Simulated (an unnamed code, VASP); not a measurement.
One calculation of HfC, two programs

INCAR

```
  PREC = Accurate
  ENCUT = 520
  EDIFF = 1E-6
  ISMEAR = 0
  SIGMA = 0.15
  LREAL = False
  LASPH = True
  NELM = 80
  ALGO = Normal
  ISIF = 2
  LWAVE = False
  LCHARG = True
  GGA = PE
  LELF = True
  LVHAR = True
  NBANDS = 14
```

The input KPOINTS:

```
regular mesh
0
Gamma
  20 20 20
```

File POSCAR:

```
HfC
1.0
    0.0000000000      2.3568532733      2.2625791424
    2.3568532733      0.0000000000      2.2625791424
    2.3568532733      2.3568532733      0.0000000000
Hf C
1 1
Direct
    0.5000000000      0.5000000000      0.5000000000
    0.0000000000      0.0000000000      0.0000000000
```

Input for the unnamed code:

```yaml
crystal:
  lattice:
    - [0.0, 2.3568532733, 2.2625791424]
    - [2.3568532733, 0.0, 2.2625791424]
    - [2.3568532733, 2.3568532733, 0.0]
  atoms:
    - { symbol: Hf, position: [0.5, 0.5, 0.5] }
    - { symbol: C, position: [0.0, 0.0, 0.0] }
basis:
  ecutwfc: 420
kpoints:
  mp_grid: { grid: [20, 20, 20] }
hamiltonian:
  xc: pbe
scf:
  occupations: { method: gaussian, width: 0.15 }
output:
  forces: true
  stress: true
  eigenvalues: true
```

Alike in both runs: task single point; functional PBE; k mesh 20 × 20 × 20; occupations gaussian, width 0.15 eV; no spin polarisation.

|  | VASP | unnamed code |
| --- | --- | --- |
| version | VASP 6.6.1 | unnamed code |
| potentials or method | VASP PAW PBE potentials, release 64 (Hf_pv, C) | scalar-relativistic, plane waves, PAW |
| plane-wave cutoff (eV) | 520 | 420 |
| valence electrons in the cell | 14 | 30 |

|  | VASP | unnamed code | unnamed code less VASP |
| --- | --- | --- | --- |
| gap on the k mesh at the Fermi level (eV) | none | none | - |
| pressure (GPa) | 0.3 | 1.0 | +0.64 |
| traceless stress, the component that is largest in VASP (GPa) | 11.68 | 11.55 | -0.128 |

A gap of «none» marks a metal or a gap that the smearing closes. VASP's potentials hold 14 valence electrons a cell and the unnamed code's 30, so a difference there can come from the potentials and not from the codes.

Spin-orbit coupling is off throughout.

Cost of the runs:

|  | unnamed code | VASP |
| --- | --- | --- |
| wall time | 17 s | not given |
| run on | 1 thread | 1 core |
| processor | Arm Neoverse V1 | Intel Xeon Platinum 8488C (Sapphire Rapids) |
| launch command | `dft run input.yaml --threads 1 --pin off --max-ram 2560MiB --backend cpu --events-out ev --progress --plain --runs-dir out` | `mpirun -np 1 vasp_std > vasp.out` |

Each time is that of a single run on a shared host, so it is rough. A time includes anything else that the run computed. The unnamed code was a development build. These times show the scale of the cost.
